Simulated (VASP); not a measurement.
# C (Cmmm) in VASP: notebook, part 2 of 3

VASP 6.6.1. The steps go on from the part before.

### Step 3. Single point, PBE+D3(BJ) (atoms displaced along a vibrational mode, the cell strained)

Input file INCAR:

```
SYSTEM = C
ALGO = Normal
EDIFF = 1E-7
ENCUT = 520
GGA = PE
ISIF = 2
ISMEAR = 0
IVDW = 12
LASPH = .True.
LCHARG = .True.
LELF = .True.
LREAL = .False.
LVHAR = .True.
LWAVE = .False.
NBANDS = 11
NELM = 100
PREC = Accurate
SIGMA = 0.15
```

Input file KPOINTS:

```
k-points
0
Gamma
  21 21 12
  0 0 0
```

Input file POSCAR:

```
C
1.0
    2.4235002309      0.0000000000      0.0000000000
   -1.2117501155      2.0988127660      0.0000000000
    0.0000000000      0.0000000000      3.5123178780
C
2
Direct
    0.3473884222      0.6947768445      0.0000000000
    0.6526115778      0.3052231555      0.0000000000
```

Potentials or basis: VASP PAW PBE potentials, release 64 (C).

The run is started by

```console
$ cat potpaw_PBE.64/C/POTCAR > POTCAR
$ mpirun -np 1 vasp_std > vasp.out
```

OUTCAR:

```text
SYSTEM = C
   EDIFF = 1E-7
   ENCUT = 520
   GGA = PE
   ISIF = 2
   ISMEAR = 0
   IVDW = 12
   LASPH = .True.
   LREAL = .False.
   NELM = 100
   PREC = Accurate
 IVDW          = 12

 ion  position               nearest neighbor table
   1  0.347  0.695  0.000-   2 1.28   2 1.46   2 1.46
   2  0.653  0.305  0.000-   1 1.28   1 1.46   1 1.46

  LATTYP: Found a hexagonal cell.
 ALAT       =     2.4235002309
 C/A-ratio  =     1.4492748271

  Lattice vectors:

 A1 = (   2.4235002309,   0.0000000000,   0.0000000000)
 A2 = (  -1.2117501155,   2.0988127660,   0.0000000000)
 A3 = (   0.0000000000,   0.0000000000,   3.5123178780)

Analysis of symmetry for initial positions (statically):
=====================================================================
 Subroutine PRICEL returns:
 Original cell was already a primitive cell.

 Routine SETGRP: Setting up the symmetry group for a
 hexagonal supercell.

 Subroutine GETGRP returns: Found  8 space group operations
 (whereof  8 operations were pure point group operations)
 out of a pool of 24 trial point group operations.

The static configuration has the point symmetry D_2h.

Analysis of symmetry for dynamics (positions and initial velocities):
=====================================================================
 Subroutine PRICEL returns:
 Original cell was already a primitive cell.

 Routine SETGRP: Setting up the symmetry group for a
 hexagonal supercell.

 Subroutine GETGRP returns: Found  8 space group operations
 (whereof  8 operations were pure point group operations)
 out of a pool of 24 trial point group operations.

The dynamic configuration has the point symmetry D_2h.

 Subroutine INISYM returns: Found  8 space group operations
 (whereof  8 operations are pure point group operations),
 and found     1 'primitive' translations

----------------------------------------------------------------------------------------

                                     Primitive cell

  volume of cell :      17.8653

  direct lattice vectors                    reciprocal lattice vectors
     2.423500231  0.000000000  0.000000000     0.412626328  0.238229921  0.000000000
    -1.211750115  2.098812766  0.000000000     0.000000000  0.476459843  0.000000000
     0.000000000  0.000000000  3.512317878     0.000000000  0.000000000  0.284712271

  length of vectors
     2.423500231  2.423500231  3.512317878     0.476459843  0.476459843  0.284712271

  position of ions in fractional coordinates (direct lattice)
     0.347388422  0.694776844  0.000000000
     0.652611578  0.305223156  0.000000000

  ion indices of the primitive-cell ions
   primitive index   ion index
                 1           1
                 2           2

----------------------------------------------------------------------------------------

 KPOINTS: k-points

Automatic generation of k-mesh.
 Grid dimensions read from file:
 generate k-points for:   21   21   12

 Generating k-lattice:

  Cartesian coordinates                     Fractional coordinates (reciprocal lattice)
     0.019648873  0.011344282  0.000000000     0.047619048  0.000000000  0.000000000
     0.000000000  0.022688564  0.000000000     0.000000000  0.047619048  0.000000000
     0.000000000  0.000000000  0.023726023     0.000000000  0.000000000  0.083333333

  Length of vectors
     0.022688564  0.022688564  0.023726023

  Shift w.r.t. Gamma in fractional coordinates (k-lattice)
[... 36 lines left out ...]
   total plane-waves  NPLWV =   9072
   dimension x,y,z NGX =    18 NGY =   18 NGZ =   28
   dimension x,y,z NGXF=    36 NGYF=   36 NGZF=   56
   ions per type =               2
   NGX,Y,Z   is equivalent  to a cutoff of  12.35, 12.35, 13.25 a.u.
   NGXF,Y,Z  is equivalent  to a cutoff of  24.70, 24.70, 26.51 a.u.
 SYSTEM =  C
   PREC   = accura    normal or accurate (medium, high low for compatibility)
   ISTART =      0    job   : 0-new  1-cont  2-samecut
   ICHARG =      2    charge: 1-file 2-atom 10-const
   ISPIN  =      1    spin polarized calculation?
   LNONCOLLINEAR =      F non collinear calculations
   LSORBIT =      F    spin-orbit coupling
   LASPH  =      T    aspherical Exc in radial PAW
   ENCUT  =  520.0 eV  38.22 Ry    6.18 a.u.   4.51  4.51  6.53*2*pi/ulx,y,z
   NELM   =    100;   NELMIN=  2; NELMDL= -5     # of ELM steps
   EDIFF  = 0.1E-06   stopping-criterion for ELM
   LREAL  =      F    real-space projection
   EDIFFG = 0.1E-05   stopping-criterion for IOM
   NSW    =      0    number of steps for IOM
   IBRION =     -1    ionic relax: 0-MD 1-quasi-New 2-CG
   NFREE  =      0    steps in history (QN), initial steepest desc. (CG)
   ISIF   =      2    stress and relaxation
   ISYM   =      2    0-nonsym 1-usesym 2-fastsym
   POTIM  = 0.5000    time-step for ionic-motion
   TEBEG  =    0.0;   TEEND  =   0.0 temperature during run
   PSTRESS=    0.0 pullay stress
   NELECT =       8.0000    total number of electrons
   NUPDOWN=      -1.0000    fix difference up-down
   EMIN   =  10.00;   EMAX   =-10.00  energy-range for DOS
   EFERMI =   0.00;   METHOD = LEGACY
   ISMEAR =     0;   SIGMA  =   0.15  broadening in eV -4-tet -1-fermi 0-gaus
   EFERMI_NEDOS =   21; number of points for ismear=-14 and -15
   IALGO  =     38    algorithm
   IMIX   =      4    mixing-type and parameters
     AMIX     =   0.40;   BMIX     =  1.00
     AMIX_MAG =   1.60;   BMIX_MAG =  1.00
  volume/ion in A,a.u.               =       8.93        60.28
  Fermi-wavevector in a.u.,A,eV,Ry     =   1.252472  2.366829 21.343265  1.568686
  Thomas-Fermi vector in A             =   2.386371
   LORBIT       =      0    0 simple, 1 ext, 2 COOP (PROOUT), +10 PAW based schemes
   GGA     = PE    functional components
   LHFCALC =     F    Hartree Fock is set to
   AEXX    =    0.0000 exact exchange contribution
   IVDW    =    12    specifies the selected vdW correction
   LEPSILON=     F    determine dielectric tensor
   LRPA    =     F    only Hartree local field effects (RPA)
 non-spin polarized calculation
 Gauss-broadening in eV      SIGMA  =   0.15
  energy-cutoff  :      520.00
  volume of cell :       17.87
 maximum number of plane-waves:       494
 NGX is ok and might be reduce to    18

 number of electron       8.0000000 magnetization

 Free energy of the ion-electron system (eV)
  ---------------------------------------------------
  ext. energy  EPLUGINS =         0.00000000
  ---------------------------------------------------
  free energy    TOTEN  =       -17.91005795 eV

  energy without entropy =      -17.90943105  energy(sigma->0) =      -17.90974450

 E-fermi :   4.3672     XC(G=0): -10.0788

 val. band max:        4.3564587124   @ k =  -0.1429  -0.4286   0.4167
 cond. band min:       4.3906812782   @ k =  -0.0476  -0.4762   0.4167
 fundamental gap:      0.0342225658
 Fermi energy:         4.3672215557

 k-point     1 :       0.0000    0.0000    0.0000
  band No.  band energies     occupation
      1     -15.4457      2.00000
      2      -2.6100      2.00000
      3      -0.1128      2.00000
      4       3.4984      2.00000
      5       8.3554      0.00000
      6      10.8937      0.00000
      7      15.3233      0.00000
      8      16.9632      0.00000
      9      18.4600      0.00000
     10      27.3613      0.00000
     11      28.5926      0.00000
[... 309 lines left out ...]
 k-point    24 :       0.0952    0.0476    0.0000
  band No.  band energies     occupation
      1     -15.0613      2.00000
      2      -2.1581      2.00000
      3      -1.0124      2.00000
      4       2.0590      2.00000
      5       8.8318      0.00000
      6      11.9962      0.00000
      7      15.6511      0.00000
      8      16.0195      0.00000
      9      19.0488      0.00000
     10      28.0200      0.00000
     11      28.4872      0.00000

 [... further k-points ...]

------------------------ aborting loop because EDIFF is reached ----------------------------------------

 Edisp (eV)   -0.29501

 E8    (eV) :    -0.0830

  FORCE on cell =-STRESS in cart. coord.  units (eV):
  Direction    XX          YY          ZZ          XY          YZ          ZX
  --------------------------------------------------------------------------------------
  -------------------------------------------------------------------------------------
  Total       1.70696     6.14916     0.01363    -0.00000     0.00000     0.00000
  in kB     153.08132   551.46220     1.22237    -0.00000     0.00000     0.00000
  external pressure =      235.26 kB  Pullay stress =        0.00 kB

 VOLUME and BASIS-vectors are now :
 -----------------------------------------------------------------------------
  energy-cutoff  :      520.00
  volume of cell :       17.87
      direct lattice vectors                 reciprocal lattice vectors
     2.423500231  0.000000000  0.000000000     0.412626328  0.238229921  0.000000000
    -1.211750115  2.098812766  0.000000000     0.000000000  0.476459843  0.000000000
     0.000000000  0.000000000  3.512317878     0.000000000  0.000000000  0.284712271

 POSITION                                       TOTAL-FORCE (eV/Angst)
 -----------------------------------------------------------------------------------
     -0.00000      1.45821      0.00000         0.000000     -8.296084     -0.000000
      1.21175      0.64061      0.00000        -0.000000      8.296084      0.000000
 -----------------------------------------------------------------------------------
    total drift:                                0.000000      0.000000     -0.000000

  FREE ENERGIE OF THE ION-ELECTRON SYSTEM (eV)
  ---------------------------------------------------
  free  energy   TOTEN  =       -18.2050717915 eV

  energy  without entropy=      -18.2044448928  energy(sigma->0) =      -18.20475834
```

stdout:

```text
POSCAR found type information on POSCAR C
 POSCAR found :  1 types and       2 ions
 scaLAPACK will be used
 LDA part: xc-table for (Slater+PW92), standard interpolation
 POSCAR, INCAR and KPOINTS ok, starting setup
 FFT: planning ... GRIDC
 FFT: planning ... GRID_SOFT
 FFT: planning ... GRID
 WAVECAR not read
 entering main loop
```

Wall time 72 s (1 thread of Intel Xeon Platinum 8559C (Emerald Rapids), shared host); peak memory 0.24 GiB.

What came out:

| Quantity | Value |
| --- | --- |
| Free energy | -18.2051 eV |
| Pressure | 23.5 GPa |
| Largest force | 8.296 eV/Å |
| Band gap on the k mesh | zero (bands 4 and 5 overlap by 0.87 eV) |
| Dispersion energy per atom | -0.148 eV |

Forces in eV/Å, atoms in the order of the input:
```
C    0.000 -8.296  0.000
C    0.000  8.296  0.000
```

Stress tensor (GPa, compression positive):
```
15.31  0.00  0.00
 0.00 55.15  0.00
 0.00  0.00  0.12
```

Caveat: the cell differs from its parent crystal (atoms displaced along a vibrational mode, the cell strained); the stress differs along the axes, from 0 to 55 GPa; forces of over 1 eV/Å act on the atoms, so gaps and moduli don't describe the material at rest.

[end of part 2 of 3]

The gap in the log of VASP goes by the Fermi energy; the results here count the filled bands.